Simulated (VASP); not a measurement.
# Si (P6_3/mmc) in VASP: further runs, part 2 of 2

VASP 6.6.1. The steps go on from the part before.

## 4. Single point, LDA

The input, INCAR:

```
SYSTEM = Si
PREC     = Accurate       ! precision mode
ENCUT    = 520            ! plane-wave cutoff, eV
EDIFF    = 1E-6           ! SCF threshold, eV
ISMEAR   = 0              ! smearing method
SIGMA    = 0.03           ! smearing width, eV
LREAL    = .False.        ! projectors in reciprocal space
LASPH    = .True.         ! aspherical terms in the spheres
NELM     = 60             ! most SCF steps
ALGO     = Normal         ! electronic algorithm
ISIF     = 2              ! what is computed and relaxed
LWAVE    = .False.        ! write WAVECAR
LCHARG   = .False.        ! write CHGCAR
GGA      = CA             ! functional
NBANDS   = 16             ! bands
```

The input, KPOINTS:

```
Automatic mesh
0
Gamma
  12 12 6
  0 0 0
```

The input, POSCAR:

```
Si
1.0
    3.7522730523      0.0000000000      0.0000000000
   -1.8761365262      3.2495637852      0.0000000000
    0.0000000000      0.0000000000      6.4554105591
Si
4
Direct
    0.3333333333      0.6666666667      0.0582655800
    0.6666666667      0.3333333333      0.5582655800
    0.3333333333      0.6666666667      0.4417344200
    0.6666666667      0.3333333333      0.9417344200
```

Potentials or basis: VASP PAW LDA potentials, release 64 (Si).

On the command line:

```sh
cat potpaw_LDA.64/Si/POTCAR > POTCAR
mpirun -np 1 vasp_std > vasp.out
```

OUTCAR:

```text
SYSTEM = Si
   PREC = Accurate
   ENCUT = 520
   EDIFF = 1E-6
   ISMEAR = 0
   LREAL = .False.
   LASPH = .True.
   NELM = 60
   ISIF = 2
   GGA = CA

 ion  position               nearest neighbor table
   1  0.333  0.667  0.058-   4 2.29   4 2.29   4 2.29   3 2.48
   2  0.667  0.333  0.558-   3 2.29   3 2.29   3 2.29   4 2.48
   3  0.333  0.667  0.442-   2 2.29   2 2.29   2 2.29   1 2.48
   4  0.667  0.333  0.942-   1 2.29   1 2.29   1 2.29   2 2.48

  LATTYP: Found a hexagonal cell.
 ALAT       =     3.7522730523
 C/A-ratio  =     1.7204000000

  Lattice vectors:

 A1 = (   3.7522730523,   0.0000000000,   0.0000000000)
 A2 = (  -1.8761365262,   3.2495637852,   0.0000000000)
 A3 = (   0.0000000000,   0.0000000000,   6.4554105591)

Analysis of symmetry for initial positions (statically):
=====================================================================
 Subroutine PRICEL returns:
 Original cell was already a primitive cell.

 Routine SETGRP: Setting up the symmetry group for a
 hexagonal supercell.

 Subroutine GETGRP returns: Found 24 space group operations
[... 167 lines left out ...]
  ---------------------------------------------------
  free energy    TOTEN  =       -23.65514229 eV

  energy without entropy =      -23.65514229  energy(sigma->0) =      -23.65514229

 E-fermi :   6.2074     XC(G=0):  -9.6652

 val. band max:        6.0932833834   @ k =   0.0000   0.0000   0.0000
 cond. band min:       6.5638169143   @ k =   0.5000   0.0000   0.0000
 fundamental gap:      0.4705335309
 Fermi energy:         6.2073629095

 k-point     1 :       0.0000    0.0000    0.0000
  band No.  band energies     occupation
      1      -6.1711      2.00000
      2      -4.1955      2.00000
      3      -0.8619      2.00000
      4       4.7831      2.00000
      5       4.7831      2.00000
      6       6.0296      2.00000
[... 433 lines left out ...]
      3      -0.6719      2.00000
      4       1.2926      2.00000
      5       1.4725      2.00000
      6       3.5048      2.00000
[... 8 lines left out ...]
     15      13.4424      0.00000
     16      13.5985      0.00000

 [... further k-points ...]
[... 5 lines left out ...]
  --------------------------------------------------------------------------------------
  -------------------------------------------------------------------------------------
  Total        2.3563482      2.3563482     -3.3613974     -0.0000000      0.0000000      0.0000000
  in kB       47.9630370     47.9630370    -68.4206316     -0.0000000      0.0000000      0.0000000
  external PRESSURE =       9.1684808 kB  Pullay stress =       0.0000000 kB

 VOLUME and BASIS-vectors are now :
 -----------------------------------------------------------------------------
  energy-cutoff  :      520.00
  volume of cell :       78.71
      direct lattice vectors                 reciprocal lattice vectors
     3.752273052  0.000000000  0.000000000     0.266505125  0.153866806  0.000000000
    -1.876136526  3.249563785  0.000000000     0.000000000  0.307733612  0.000000000
     0.000000000  0.000000000  6.455410559     0.000000000  0.000000000  0.154908815

 POSITION                                       TOTAL-FORCE (eV/Angst)
 -----------------------------------------------------------------------------------
     -0.00000      2.16638      0.37613         0.000000     -0.000000      1.042572
      1.87614      1.08319      3.60383        -0.000000      0.000000      1.042572
     -0.00000      2.16638      2.85158         0.000000     -0.000000     -1.042572
      1.87614      1.08319      6.07928        -0.000000     -0.000000     -1.042572
 -----------------------------------------------------------------------------------
    total drift:                               -0.000000      0.000000     -0.000000

  FREE ENERGIE OF THE ION-ELECTRON SYSTEM (eV)
  ---------------------------------------------------
  free  energy   TOTEN  =       -23.6551422908 eV

  energy  without entropy=      -23.6551422908  energy(sigma->0) =      -23.65514229
```

OSZICAR:

```text
N       E                     dE             d eps       ncg     rms          rms(c)
DAV:   1     0.255575675815E+02    0.25558E+02   -0.59900E+03  2432   0.821E+02
DAV:   2    -0.221935302357E+02   -0.47751E+02   -0.43102E+02  3328   0.123E+02
DAV:   3    -0.242028851433E+02   -0.20094E+01   -0.19951E+01  3296   0.237E+01
DAV:   4    -0.242269678141E+02   -0.24083E-01   -0.24077E-01  3064   0.338E+00
DAV:   5    -0.242274003539E+02   -0.43254E-03   -0.43252E-03  3304   0.427E-01    0.733E+00
DAV:   6    -0.238291735183E+02    0.39823E+00   -0.17151E-01  2904   0.197E+00    0.438E+00
DAV:   7    -0.236552018782E+02    0.17397E+00   -0.32455E-01  2992   0.272E+00    0.351E-01
DAV:   8    -0.236551994603E+02    0.24179E-05   -0.29257E-02  2848   0.941E-01    0.162E-01
DAV:   9    -0.236551443880E+02    0.55072E-04   -0.10125E-03  3312   0.182E-01    0.957E-02
DAV:  10    -0.236551411031E+02    0.32849E-05   -0.13736E-04  3040   0.654E-02    0.230E-02
DAV:  11    -0.236551422398E+02   -0.11367E-05   -0.12523E-05  3344   0.191E-02    0.164E-02
DAV:  12    -0.236551422908E+02   -0.51006E-07   -0.41692E-07  1856   0.404E-03
   1 F= -.23655142E+02 E0= -.23655142E+02  d E =-.102818E-10
```

stdout:

```text
POSCAR found type information on POSCAR Si
 POSCAR found :  1 types and       4 ions
 scaLAPACK will be used
 LDA part: xc-table for (Slater(with rela. corr.)+CA(PZ))
 , standard interpolation
 POSCAR, INCAR and KPOINTS ok, starting setup
 FFT: planning ... GRIDC
 FFT: planning ... GRID_SOFT
 FFT: planning ... GRID
 WAVECAR not read
 entering main loop
```

Run time: 38 s. Hardware: 1 thread of AMD EPYC 9R45 (Zen 5), shared host; peak memory 0.16 GiB.

What came out:

| Item | Value |
| --- | --- |
| Free energy | -23.6551 eV |
| Pressure | 0.9 GPa |
| Largest force | 1.043 eV/Å |
| Band gap on the k mesh | 0.47 eV (least direct gap 1.47 eV) |

Forces in eV/Å, atoms in the order of the input:
```
Si   0.000  0.000  1.043
Si   0.000  0.000  1.043
Si   0.000  0.000 -1.043
Si   0.000  0.000 -1.043
```

Levels at points of the mesh, in eV from the valence-band top:
```csv
k point,band 4,band 5,band 6,band 7,band 8,band 9,band 10,band 11,band 12,band 13
"(0.00, 0.00, 0.00)",-1.31,-1.31,-0.06,-0.06,0.00,1.47,1.58,2.32,2.32,3.92
"(0.50, 0.00, 0.00)",-6.24,-4.44,-2.94,-2.74,-1.58,0.47,2.26,3.15,3.59,3.77
"(0.00, 0.00, 0.50)",-4.21,-0.80,-0.80,-0.80,-0.80,2.13,2.13,3.13,3.13,3.13
"(0.50, 0.00, 0.50)",-7.35,-2.38,-2.38,-2.35,-2.35,0.91,0.91,1.45,1.45,5.87
```

Caveat: the stress differs along the axes, from -7 to 5 GPa; forces of over 1 eV/Å act on the atoms, so gaps and moduli don't describe the material at rest. A k mesh can miss the band edges.

## 5. Single point, LDA

The input, INCAR:

```
SYSTEM = Si
PREC     = Accurate       ! precision mode
ENCUT    = 520            ! plane-wave cutoff, eV
EDIFF    = 1E-7           ! SCF threshold, eV
ISMEAR   = 0              ! smearing method
SIGMA    = 0.03           ! smearing width, eV
LREAL    = .False.        ! projectors in reciprocal space
LASPH    = .True.         ! aspherical terms in the spheres
NELM     = 100            ! most SCF steps
ALGO     = Normal         ! electronic algorithm
ISIF     = 2              ! what is computed and relaxed
LWAVE    = .False.        ! write WAVECAR
LCHARG   = .False.        ! write CHGCAR
NBANDS   = 16             ! bands
```

KPOINTS is that of step 4.

The input, POSCAR:

```
Si
1.0
    3.6607427577      0.0000000000      0.0000000000
   -1.8303713789      3.1702962248      0.0000000000
    0.0000000000      0.0000000000      6.7822581071
Si
4
Direct
    0.3333333333      0.6666666667      0.0391837161
    0.6666666667      0.3333333333      0.5391837161
    0.3333333333      0.6666666667      0.4608162839
    0.6666666667      0.3333333333      0.9608162839
```

On the command line:

```sh
cat potpaw_LDA.64/Si/POTCAR > POTCAR
mpirun -np 1 vasp_std > vasp.out
```

Wall time 52 s (1 thread of AMD EPYC 9R45 (Zen 5), shared host); peak memory 0.16 GiB.

The run converged. Its results:

| Quantity | Value |
| --- | --- |
| Free energy | -22.1394 eV |
| Pressure | 9.8 GPa |
| Largest force | 2.337 eV/Å |
| Band gap on the k mesh | zero (bands 8 and 9 overlap by 0.02 eV) |

Forces in eV/Å, atoms in the order of the input:
```
Si   0.000  0.000  2.337
Si   0.000  0.000  2.337
Si   0.000  0.000 -2.337
Si   0.000  0.000 -2.337
```

Stress tensor (GPa, compression positive):
```
19.45  0.00  0.00
 0.00 19.45  0.00
 0.00  0.00 -9.51
```

Levels at points of the mesh, in eV from the Fermi level:
| k point | band 4 | band 5 | band 6 | band 7 | band 8 | band 9 | band 10 | band 11 | band 12 | band 13 |
| --- | --- | --- | --- | --- | --- | --- | --- | --- | --- | --- |
| (0.00, 0.00, 0.00) | -1.89 | -1.89 | -1.19 | -1.19 | -0.56 | 0.65 | 1.67 | 2.14 | 2.14 | 3.15 |
| (0.50, 0.00, 0.00) | -7.51 | -4.15 | -3.58 | -2.77 | -2.43 | 0.00 | 1.35 | 1.73 | 3.51 | 3.55 |
| (0.00, 0.00, 0.50) | -4.52 | -1.57 | -1.57 | -1.57 | -1.57 | 2.19 | 2.19 | 2.60 | 2.60 | 2.60 |
| (0.50, 0.00, 0.50) | -8.19 | -3.22 | -3.22 | -2.37 | -2.37 | 0.27 | 0.27 | 0.56 | 0.56 | 5.99 |

Caveat: the stress differs along the axes, from -10 to 19 GPa; semilocal functionals underestimate gaps, and a narrow one can read as zero; forces of over 1 eV/Å act on the atoms, so gaps and moduli don't describe the material at rest.

## 6. Overview

```tsv
cell	gap on the mesh (eV)	pressure (GPa)	largest force (eV/Å)
a = 3.661, b = 3.661, c = 6.782 Å, angles 90.0, 90.0, 120.0°, 4 atoms, atomic positions A	none	-1.5	1.37
a = 4.095, b = 4.095, c = 5.419 Å, angles 90.0, 90.0, 120.0°, 4 atoms, atomic positions B	none	29.3	16.49
a = 3.752, b = 3.752, c = 6.455 Å, angles 90.0, 90.0, 120.0°, 4 atoms, atomic positions C	0.47	0.9	1.04
a = 3.661, b = 3.661, c = 6.782 Å, angles 90.0, 90.0, 120.0°, 4 atoms, atomic positions D	none	9.8	2.34
```

Alike in all rows: task single point; level LDA; potentials or basis VASP PAW LDA potentials, release 64 (Si); no spin polarisation; k mesh 12 × 12 × 6; cutoff (eV) 520; smearing gaussian 0.03 eV.

Caveats: forces of over 1 eV/Å act on the atoms, so gaps and moduli don't describe the material at rest; semilocal functionals underestimate gaps, and a narrow one can read as zero (at least some runs); the stress differs along the axes, from -11 to 3 GPa (at least some runs); the stress differs along the axes, from -16 to 119 GPa (at least some runs); the stress differs along the axes, from -7 to 5 GPa (at least some runs); the stress differs along the axes, from -10 to 19 GPa (at least some runs).

Total energies depend on the potentials used, so only differences within one code and one set of settings carry meaning.

The gap in the log of VASP goes by the Fermi energy; the results here count the filled bands.